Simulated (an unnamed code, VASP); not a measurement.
One calculation of SiO2, two programs

```
Si O
1.0
     2.79803    0.00000    0.00000
    -1.39902    2.42317    0.00000
     0.00000    0.00000   32.00000
Si O
1 2
Cartesian
  0.0000 0.0000 16.0000
  0.0000 1.6154 17.0954
  0.0000 1.6154 14.9046
```

Alike in both runs: task single point; functional PBE; dispersion D3(BJ); k mesh 12 × 12 × 1; no spin polarisation.

|  | VASP | unnamed code |
| --- | --- | --- |
| version | VASP 6.6.1 | unnamed code |
| potentials or method | VASP PAW PBE potentials, release 64 (Si, O), cutoff 520 eV | scalar-relativistic, plane waves, PAW |
| occupations | fermi-dirac, width 0.02 eV | fermi-dirac, width 0.005 eV |
| valence electrons in the cell | 16 | 16 |

VASP gave:

| Quantity | Value |
| --- | --- |
| gap on the k mesh at the Fermi level (eV) | 1.68 |
| rms of the force components (eV/Å) | 0.018 |

Question: Which values does the unnamed code return?

Answer: gap on the k mesh at the Fermi level (eV): 1.72; rms of the force components (eV/Å): 0.000.

Atom by atom the forces differ by 0.018 eV/Å (rms over components).

How long it took:

|  | VASP | unnamed code |
| --- | --- | --- |
| wall time | not given | 3.9 s |
| run on | 1 core | 1 thread |
| processor | Intel Xeon 8259CL | AMD EPYC 7R43 (Zen 3) |
| launch command | `mpirun -np 1 vasp_std > vasp.out` | `dft run input.yaml --threads 1 --pin off --max-ram 2560MiB --backend cpu --events-out ev --progress --plain --runs-dir out` |

Each run was timed once on a shared host, so it is rough. A time includes anything else that the run computed. The unnamed code was a development build.
